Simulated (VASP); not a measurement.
A run of VASP 6.6.1 is set up as follows.

File INCAR:

```
SYSTEM = Nb2PdSe5
PREC = Accurate
ENCUT = 520
EDIFF = 1E-7
ISMEAR = 0
SIGMA = 0.15
LREAL = .False.
LASPH = .True.
NELM = 80
ALGO = Normal
ISIF = 2
LWAVE = .False.
LCHARG = .False.
GGA = PE
NBANDS = 43
```

Contents of KPOINTS:

```
Automatic mesh
0
Gamma
  3 3 3
  0 0 0
```

Contents of POSCAR:

```
Nb2PdSe5
1.0
   -3.6269333643      2.3963729560      5.3062031531
    3.6269333643     -2.3963729560      5.3062031531
    3.6269333643      2.3963729560     -5.3062031531
Nb Pd Se
2 1 5
Direct
    0.3493475439      0.3493475439      0.0000000000
    0.6506524561      0.6506524561      0.0000000000
    0.0000000000      0.5000000000      0.5000000000
    0.5000000000      0.2344174430      0.7344174430
    0.5000000000      0.7655825570      0.2655825570
    0.7685607151      0.2685607151      0.5000000000
    0.2314392849      0.7314392849      0.5000000000
    0.0000000000      0.0000000000      0.0000000000
```

Potentials or basis: VASP PAW PBE potentials, release 64 (Nb_sv, Pd, Se).

Run with:

```bash
$ cat potpaw_PBE.64/Nb_sv/POTCAR potpaw_PBE.64/Pd/POTCAR potpaw_PBE.64/Se/POTCAR > POTCAR
$ mpirun -np 1 vasp_std > vasp.out
```

Problem. Predict the pressure.

Solution. 0.3 GPa.

Problem. Estimate the band gap on the k mesh.

Solution. Zero (bands 33 and 34 overlap by 0.56 eV).

Problem. Estimate the largest force.

Solution. 0.043 eV/Å.

Forces in eV/Å, atoms in the order of the input:
```
Nb   0.000  0.000  0.010
Nb   0.000  0.000 -0.010
Pd   0.000  0.000  0.000
Se  -0.043  0.000  0.000
Se   0.043  0.000  0.000
Se   0.000  0.000  0.017
Se   0.000  0.000 -0.017
Se   0.000  0.000  0.000
```

Caveat: the k points lie up to 0.48 Å⁻¹ apart, too coarse for converged energies and pressures of a metal.

Cost: the PBE single point behind this (8 atoms in its input) took 7.8 min (wall time) on one MPI rank of Intel Xeon 8259CL. The host was shared, so the time is rough.
